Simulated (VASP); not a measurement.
Here is a VASP 6.6.1 calculation.

Contents of INCAR:

```
ALGO = Normal
EDIFF = 1E-6
ENCUT = 600
GGA_COMPAT = F
ISIF = 2
ISMEAR = 0
LASPH = T
LCHARG = F
LREAL = F
LWAVE = F
NBANDS = 16
NELM = 120
PREC = Accurate
SIGMA = 0.02
```

The input KPOINTS:

```
k-points
0
Gamma
  6 4 6
```

The input POSCAR:

```
MgS
1.0
    4.1202055015      0.0000000000      0.0000000000
    0.0000000000      5.8268505576      0.0000000000
    0.0000000000      0.0000000000      3.8284560050
Mg S
2 2
Direct
    0.0000000000      0.0000000000      0.0000000000
    0.5000000000      0.5000000000      0.4999970000
    0.5000000000      0.2500000000      0.0000000000
    0.0000000000      0.7500000000      0.4999970000
```

Potentials or basis: VASP PAW LDA potentials, release 64 (Mg, S).

Command:

```bash
$ cat potpaw_LDA.64/Mg/POTCAR potpaw_LDA.64/S/POTCAR > POTCAR
$ mpirun -np 1 vasp_std > vasp.out
```

(1) Estimate the band gap on the k mesh.

(2) What does it give for the pressure?

(3) Estimate the largest force.

Answers

(1) 2.90 eV.

(2) -2.8 GPa.

(3) 0.378 eV/Å.

Caveat: the stress differs along the axes, from -6 to 1 GPa.

Timing: the LDA single point behind this (4 atoms in its input) took 40 s (wall time) on one MPI rank of Intel Xeon 8481C. The host was shared with other jobs, which can slow a run.
